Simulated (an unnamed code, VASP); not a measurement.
**Ga3As2P in VASP and in the unnamed code**

File INCAR:

```
PREC     = Accurate       # precision mode
ENCUT    = 600            # plane-wave cutoff, eV
EDIFF    = 1E-7           # SCF threshold, eV
ISMEAR   = 0              # smearing method
SIGMA    = 0.1            # smearing width, eV
LREAL    = F              # projectors in reciprocal space
LASPH    = T              # aspherical terms in the spheres
NELM     = 80             # most SCF steps
ALGO     = Normal         # electronic algorithm
ISIF     = 3              # what is computed and relaxed
LWAVE    = F              # write WAVECAR
LCHARG   = F              # write CHGCAR
GGA      = PE             # functional
IBRION   = 2              # ionic algorithm
NSW      = 80             # ionic steps
EDIFFG   = -0.025         # ionic threshold
KPAR     = 4
```

Contents of KPOINTS:

```
Automatic mesh
0
Gamma
  4 2 4
```

The input POSCAR:

```
Ga3As2P
1.0
    0.0008553920     -4.0660491012      0.0766439563
    8.0670890557     -0.0017107840     -0.0306902124
   -2.0497979488      1.8706355932      8.6441888135
Ga P As
6 2 4
Direct
    0.8159298452      0.4272674683      0.6577604279
    0.8180302965      0.9134266349      0.6541560758
    0.5108154525      0.2449240341      0.0022985094
    0.5057852769      0.7429776103      0.0065469497
    0.1644311249      0.0901254418      0.3456713210
    0.1657915183      0.5974102607      0.3329840421
    0.7346837231      0.1242045772      0.5062986949
    0.7654795775      0.6288488078      0.4987802162
    0.4151656628      0.4575020549      0.8247907838
    0.4371474826      0.9431873885      0.8298909819
    0.0799433127      0.2984747021      0.1682258834
    0.0867967270      0.7816510193      0.1725961139
```

Input for the unnamed code:

```yaml
crystal:
  lattice:
    - [0.000855392, -4.0660491012, 0.0766439563]
    - [8.0670890557, -0.001710784, -0.0306902124]
    - [-2.0497979488, 1.8706355932, 8.6441888135]
  atoms:
    - { symbol: Ga, position: [0.8159298452, 0.4272674683, 0.6577604279] }
    - { symbol: Ga, position: [0.8180302965, 0.9134266349, 0.6541560758] }
    - { symbol: Ga, position: [0.5108154525, 0.2449240341, 0.0022985094] }
    - { symbol: Ga, position: [0.5057852769, 0.7429776103, 0.0065469497] }
    - { symbol: Ga, position: [0.1644311249, 0.0901254418, 0.345671321] }
    - { symbol: Ga, position: [0.1657915183, 0.5974102607, 0.3329840421] }
    - { symbol: P, position: [0.7346837231, 0.1242045772, 0.5062986949] }
    - { symbol: P, position: [0.7654795775, 0.6288488078, 0.4987802162] }
    - { symbol: As, position: [0.4151656628, 0.4575020549, 0.8247907838] }
    - { symbol: As, position: [0.4371474826, 0.9431873885, 0.8298909819] }
    - { symbol: As, position: [0.0799433127, 0.2984747021, 0.1682258834] }
    - { symbol: As, position: [0.086796727, 0.7816510193, 0.1725961139] }
basis:
  ecutwfc: 420
kpoints:
  mp_grid: { grid: [4, 2, 4] }
hamiltonian:
  xc: pbe
scf:
  occupations: { method: gaussian, width: 0.1 }
  lower_state_search: "off"
output:
  forces: true
  stress: true
  eigenvalues: true
relax:
  adjacent_minimum: "off"
  f_tol: 0.025
  max_steps: 60
  cell: { stress_tol: 0.25 }
```

Change from the starting cell: cell x2, atoms moved at random (sigma 0.05 Å) and cell strained at random (1.5 %), then relaxed without symmetry.

Alike in both runs: task relaxation of cell and atoms; functional PBE; k mesh 4 × 2 × 4; occupations gaussian, width 0.1 eV; no spin polarisation.

```csv
,VASP,unnamed code
version,VASP 6.6.1,unnamed code
potentials or method,"VASP PAW PBE potentials, release 64 (Ga_d, P, As)","scalar-relativistic, plane waves, PAW"
plane-wave cutoff (eV),600,420
valence electrons in the cell,108,148
```

The unnamed code gave:

* gap on the k mesh at the Fermi level, each at its own relaxed structure (eV): 0.55
* relaxed volume (Å³/atom): 22.73
* relaxed length of the cell vector where the two differ most in proportion (Å): 8.876

Which values does VASP return?

gap on the k mesh at the Fermi level, each at its own relaxed structure (eV): 0.54; relaxed volume (Å³/atom): 22.78; relaxed length of the cell vector where the two differ most in proportion (Å): 8.884.

VASP's potentials hold 108 valence electrons a cell and the unnamed code's 148, so a difference there can come from the potentials and not from the codes.

Time and hardware:

- unnamed code: 121 s of wall time on 1 thread of an Intel Xeon 6975P-C (Granite Rapids), started by `dft run input.yaml --threads 1 --pin off --max-ram 2560MiB --backend cpu --events-out ev --progress --plain --runs-dir out`.

Each run was timed once on a host shared with other jobs, which can slow it. The unnamed code's time covers its whole relaxation, of 5 steps. The unnamed code was a development build.
